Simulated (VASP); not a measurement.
# Ga3BiO4 (Im-3m) in VASP: single point with PBE

Aim: the single point of Ga3BiO4 with PBE.

Everything below comes from runs of VASP 6.6.1. Logs are shortened: lines on timing, memory, paths and dates and some standing lists are left out, and cuts for length are marked.

## 1. The cell of the first run

Symmetry: Im-3m, No. 229, cubic system. The conventional cell has a = 5.934 Å, b = 5.934 Å, c = 5.934 Å, α = 90.00°, β = 90.00°, γ = 90.00°. Within 3.4 Å of Ga (site symmetry 4/mmm) lie 8 O at 2.57 Å and 4 Ga at 2.97 Å and 2 Bi at 2.97 Å. Bi (site symmetry m-3m) has 8 O at 2.57 Å and 6 Ga at 2.97 Å within 3.4 Å. O (site symmetry -3m) has 6 Ga at 2.57 Å and 2 Bi at 2.57 Å and 6 O at 2.97 Å within 3.4 Å.

The cell was generated, and may not be a known phase.

## 2. Single point, PBE

File INCAR:

```
SYSTEM = Ga3BiO4
PREC = Accurate ; ENCUT = 600
EDIFF = 1E-6 ; ISMEAR = 0
SIGMA = 0.15 ; LREAL = .FALSE.
LASPH = .TRUE. ; NELM = 120
ALGO = Normal ; ISIF = 2
LWAVE = .FALSE. ; LCHARG = .TRUE.
GGA = PE ; LELF = .TRUE.
LVHAR = .TRUE. ; NBANDS = 49
GGA_COMPAT = .FALSE.
```

File KPOINTS:

```
Automatic mesh
0
G
  3 3 3
  0 0 0
```

File POSCAR:

```
Ga3BiO4
1.0
   -2.9670110476      2.9670110476      2.9670110476
    2.9670110476     -2.9670110476      2.9670110476
    2.9670110476      2.9670110476     -2.9670110476
Ga Bi O
3 1 4
Direct
    0.0000000000      0.5000000000      0.5000000000
    0.5000000000      0.0000000000      0.5000000000
    0.5000000000      0.5000000000      0.0000000000
    0.0000000000      0.0000000000      0.0000000000
    0.5000000000      0.5000000000      0.5000000000
    0.0000000000      0.0000000000      0.5000000000
    0.0000000000      0.5000000000      0.0000000000
    0.5000000000      0.0000000000      0.0000000000
```

Potentials or basis: VASP PAW PBE potentials, release 64 (Ga_d, Bi_d, O).

The run is started by

```sh
> cat potpaw_PBE.64/Ga_d/POTCAR potpaw_PBE.64/Bi_d/POTCAR potpaw_PBE.64/O/POTCAR > POTCAR
> mpirun -np 1 vasp_std > vasp.out
```

OUTCAR:

```text
SYSTEM = Ga3BiO4
   PREC = Accurate
   ENCUT = 600
   EDIFF = 1E-6
   ISMEAR = 0
   LREAL = .FALSE.
   LASPH = .TRUE.
   NELM = 120
   ISIF = 2
   GGA = PE

 ion  position               nearest neighbor table
   1  0.000  0.500  0.500-   4 2.97   4 2.97
   2  0.500  0.000  0.500-   4 2.97   4 2.97
   3  0.500  0.500  0.000-   4 2.97   4 2.97
   4  0.000  0.000  0.000-   5 2.57   6 2.57   7 2.57   8 2.57   6 2.57   7 2.57   8 2.57   5 2.57
                             3 2.97   1 2.97   1 2.97   2 2.97   3 2.97   2 2.97
   5  0.500  0.500  0.500-   4 2.57   4 2.57
   6  0.000  0.000  0.500-   4 2.57   4 2.57
   7  0.000  0.500  0.000-   4 2.57   4 2.57
   8  0.500  0.000  0.000-   4 2.57   4 2.57

  LATTYP: Found a body centered cubic cell.
 ALAT       =     5.9340220952

  Lattice vectors:

 A1 = (  -2.9670110476,   2.9670110476,   2.9670110476)
 A2 = (   2.9670110476,  -2.9670110476,   2.9670110476)
 A3 = (   2.9670110476,   2.9670110476,  -2.9670110476)

Analysis of symmetry for initial positions (statically):
=====================================================================
 Subroutine PRICEL returns:
 Original cell was already a primitive cell.

 Routine SETGRP: Setting up the symmetry group for a
 body centered cubic supercell.

 Subroutine GETGRP returns: Found 48 space group operations
 (whereof 48 operations were pure point group operations)
 out of a pool of 48 trial point group operations.

The static configuration has the point symmetry O_h .

Analysis of symmetry for dynamics (positions and initial velocities):
=====================================================================
 Subroutine PRICEL returns:
 Original cell was already a primitive cell.

 Routine SETGRP: Setting up the symmetry group for a
 body centered cubic supercell.

 Subroutine GETGRP returns: Found 48 space group operations
 (whereof 48 operations were pure point group operations)
 out of a pool of 48 trial point group operations.

The dynamic configuration has the point symmetry O_h .

 Subroutine INISYM returns: Found 48 space group operations
 (whereof 48 operations are pure point group operations),
 and found     1 'primitive' translations

----------------------------------------------------------------------------------------

                                     Primitive cell

  volume of cell :     104.4762

  direct lattice vectors                    reciprocal lattice vectors
    -2.967011048  2.967011048  2.967011048     0.000000000  0.168519763  0.168519763
     2.967011048 -2.967011048  2.967011048     0.168519763  0.000000000  0.168519763
     2.967011048  2.967011048 -2.967011048     0.168519763  0.168519763  0.000000000

  length of vectors
     5.139013881  5.139013881  5.139013881     0.238322935  0.238322935  0.238322935

  position of ions in fractional coordinates (direct lattice)
     0.000000000  0.500000000  0.500000000
     0.500000000  0.000000000  0.500000000
     0.500000000  0.500000000  0.000000000
     0.000000000  0.000000000  0.000000000
     0.500000000  0.500000000  0.500000000
     0.000000000  0.000000000  0.500000000
     0.000000000  0.500000000  0.000000000
     0.500000000  0.000000000  0.000000000

  ion indices of the primitive-cell ions
   primitive index   ion index
                 1           1
                 2           2
                 3           3
                 4           4
                 5           5
                 6           6
                 7           7
                 8           8

----------------------------------------------------------------------------------------

 KPOINTS: Automatic mesh

Automatic generation of k-mesh.
 Grid dimensions read from file:
 generate k-points for:    3    3    3

 Generating k-lattice:

  Cartesian coordinates                     Fractional coordinates (reciprocal lattice)
     0.000000000  0.056173254  0.056173254     0.333333333  0.000000000  0.000000000
     0.056173254  0.000000000  0.056173254     0.000000000  0.333333333  0.000000000
     0.056173254  0.056173254  0.000000000     0.000000000  0.000000000  0.333333333

  Length of vectors
     0.079440978  0.079440978  0.079440978

  Shift w.r.t. Gamma in fractional coordinates (k-lattice)
     0.000000000  0.000000000  0.000000000

 Subroutine IBZKPT returns following result:
 ===========================================

 Found      4 irreducible k-points:

 Following reciprocal coordinates:
            Coordinates               Weight
  0.000000  0.000000  0.000000      1.000000
  0.333333  0.000000  0.000000     12.000000
  0.333333  0.333333  0.000000      8.000000
 -0.333333  0.333333  0.333333      6.000000
   k-points           NKPTS =      4   k-points in BZ     NKDIM =      4   number of bands    NBANDS=     49
   number of dos      NEDOS =    301   number of ions     NIONS =      8
   total plane-waves  NPLWV =  74088
   dimension x,y,z NGX =    42 NGY =   42 NGZ =   42
   dimension x,y,z NGXF=    84 NGYF=   84 NGZF=   84
   ions per type =               3   1   4
   NGX,Y,Z   is equivalent  to a cutoff of  13.59, 13.59, 13.59 a.u.
   NGXF,Y,Z  is equivalent  to a cutoff of  27.17, 27.17, 27.17 a.u.
 SYSTEM =  Ga3BiO4
   PREC   = accura    normal or accurate (medium, high low for compatibility)
   ISTART =      0    job   : 0-new  1-cont  2-samecut
   ICHARG =      2    charge: 1-file 2-atom 10-const
   ISPIN  =      1    spin polarized calculation?
   LNONCOLLINEAR =      F non collinear calculations
   LSORBIT =      F    spin-orbit coupling
   LASPH  =      T    aspherical Exc in radial PAW
   ENCUT  =  600.0 eV  44.10 Ry    6.64 a.u.  10.26 10.26 10.26*2*pi/ulx,y,z
   NELM   =    120;   NELMIN=  2; NELMDL= -5     # of ELM steps
   EDIFF  = 0.1E-05   stopping-criterion for ELM
   LREAL  =      F    real-space projection
   EDIFFG = 0.1E-04   stopping-criterion for IOM
   NSW    =      0    number of steps for IOM
   IBRION =     -1    ionic relax: 0-MD 1-quasi-New 2-CG
   NFREE  =      0    steps in history (QN), initial steepest desc. (CG)
   ISIF   =      2    stress and relaxation
   ISYM   =      2    0-nonsym 1-usesym 2-fastsym
   POTIM  = 0.5000    time-step for ionic-motion
   TEBEG  =    0.0;   TEEND  =   0.0 temperature during run
   PSTRESS=    0.0 pullay stress
   NELECT =      78.0000    total number of electrons
   NUPDOWN=      -1.0000    fix difference up-down
   EMIN   =  10.00;   EMAX   =-10.00  energy-range for DOS
   EFERMI =   0.00;   METHOD = LEGACY
   ISMEAR =     0;   SIGMA  =   0.15  broadening in eV -4-tet -1-fermi 0-gaus
   EFERMI_NEDOS =   21; number of points for ismear=-14 and -15
   IALGO  =     38    algorithm
   IMIX   =      4    mixing-type and parameters
     AMIX     =   0.40;   BMIX     =  1.00
     AMIX_MAG =   1.60;   BMIX_MAG =  1.00
  volume/ion in A,a.u.               =      13.06        88.13
  Fermi-wavevector in a.u.,A,eV,Ry     =   1.485139  2.806506 30.009539  2.205639
  Thomas-Fermi vector in A             =   2.598588
   LORBIT       =      0    0 simple, 1 ext, 2 COOP (PROOUT), +10 PAW based schemes
   GGA     = PE    functional components
   LHFCALC =     F    Hartree Fock is set to
   AEXX    =    0.0000 exact exchange contribution
   IVDW    =     0    specifies the selected vdW correction
   LEPSILON=     F    determine dielectric tensor
   LRPA    =     F    only Hartree local field effects (RPA)
 non-spin polarized calculation
 Gauss-broadening in eV      SIGMA  =   0.15
  energy-cutoff  :      600.00
  volume of cell :      104.48
 maximum number of plane-waves:      3511
 NGX is ok and might be reduce to    42

 number of electron      77.9999977 magnetization

 Free energy of the ion-electron system (eV)
  ---------------------------------------------------
  ext. energy  EPLUGINS =         0.00000000
  ---------------------------------------------------
  free energy    TOTEN  =       -35.70529028 eV

  energy without entropy =      -35.66198277  energy(sigma->0) =      -35.68363653

 E-fermi :   6.5325     XC(G=0): -11.6670

 val. band max:        6.5178504064   @ k =  -0.3333   0.3333   0.3333
 cond. band min:       6.7902779666   @ k =   0.3333   0.3333   0.0000
 fundamental gap:      0.2724275603
 Fermi energy:         6.5325091290

 k-point     1 :       0.0000    0.0000    0.0000
  band No.  band energies     occupation
      1     -17.1304      2.00000
      2     -17.1304      2.00000
      3     -17.1024      2.00000
      4     -17.1024      2.00000
      5     -17.1024      2.00000
      6     -12.2989      2.00000
[... 41 lines left out ...]
     48      15.8849      0.00000
     49      15.9916      0.00000

 k-point     2 :       0.3333    0.0000    0.0000
  band No.  band energies     occupation
      1     -17.1306      2.00000
      2     -17.1284      2.00000
      3     -17.1030      2.00000
      4     -17.0910      2.00000
      5     -17.0779      2.00000
      6     -11.8966      2.00000
[... 41 lines left out ...]
     48      12.9275      0.00000
     49      15.0039      0.00000

 k-point     3 :       0.3333    0.3333    0.0000
  band No.  band energies     occupation
      1     -17.1290      2.00000
      2     -17.1290      2.00000
      3     -17.0973      2.00000
      4     -17.0784      2.00000
      5     -17.0784      2.00000
      6     -11.4119      2.00000
[... 41 lines left out ...]
     48      12.5907      0.00000
     49      12.8595      0.00000

 k-point     4 :      -0.3333    0.3333    0.3333
  band No.  band energies     occupation
      1     -17.1328      2.00000
      2     -17.1307      2.00000
      3     -17.0787      2.00000
      4     -17.0787      2.00000
      5     -17.0783      2.00000
      6     -11.6105      2.00000
[... 41 lines left out ...]
     48      13.6526      0.00000
     49      14.9888      0.00000

------------------------ aborting loop because EDIFF is reached ----------------------------------------

  FORCE on cell =-STRESS in cart. coord.  units (eV):
  Direction    XX          YY          ZZ          XY          YZ          ZX
  --------------------------------------------------------------------------------------
  -------------------------------------------------------------------------------------
  Total       -0.0289294     -0.0289294     -0.0289294      0.0000000      0.0000000      0.0000000
  in kB       -0.4436413     -0.4436413     -0.4436413      0.0000000      0.0000000      0.0000000
  external PRESSURE =      -0.4436413 kB  Pullay stress =       0.0000000 kB

 VOLUME and BASIS-vectors are now :
 -----------------------------------------------------------------------------
  energy-cutoff  :      600.00
  volume of cell :      104.48
      direct lattice vectors                 reciprocal lattice vectors
    -2.967011048  2.967011048  2.967011048     0.000000000  0.168519763  0.168519763
     2.967011048 -2.967011048  2.967011048     0.168519763  0.000000000  0.168519763
     2.967011048  2.967011048 -2.967011048     0.168519763  0.168519763  0.000000000

 POSITION                                       TOTAL-FORCE (eV/Angst)
 -----------------------------------------------------------------------------------
      2.96701      0.00000      0.00000         0.000000     -0.000000     -0.000000
      0.00000      2.96701      0.00000        -0.000000      0.000000      0.000000
      0.00000      0.00000      2.96701         0.000000     -0.000000      0.000000
      0.00000      0.00000      0.00000         0.000000      0.000000     -0.000000
      1.48351      1.48351      1.48351         0.000000      0.000000     -0.000000
      1.48351      1.48351     -1.48351        -0.000000      0.000000     -0.000000
      1.48351     -1.48351      1.48351        -0.000000      0.000000     -0.000000
     -1.48351      1.48351      1.48351         0.000000      0.000000      0.000000
 -----------------------------------------------------------------------------------
    total drift:                               -0.000000     -0.000000      0.000000

  FREE ENERGIE OF THE ION-ELECTRON SYSTEM (eV)
  ---------------------------------------------------
  free  energy   TOTEN  =       -35.7052902818 eV

  energy  without entropy=      -35.6619827736  energy(sigma->0) =      -35.68363653
```

Run time: 63 s. Hardware: 1 thread of Intel Xeon 8481C, shared host; peak memory 0.25 GiB.

What came out:

- Free energy: -35.7053 eV
- Pressure: 0.0 GPa
- Band gap on the k mesh: zero (bands 39 and 40 overlap by 1.87 eV)

Levels at points of the mesh, in eV from the Fermi level:
```
           k point  band 37  band 38  band 39  band 40  band 41  band 42
(0.00, 0.00, 0.00)    -2.66    -2.11    -1.62    -1.62     3.81     3.81
```

Caveat: the k points lie up to 0.50 Å⁻¹ apart, too coarse for converged energies and pressures of a metal; spin-orbit coupling is left out, which moves the levels of the heavy elements.

The gap in the log of VASP goes by the Fermi energy; the results here count the filled bands.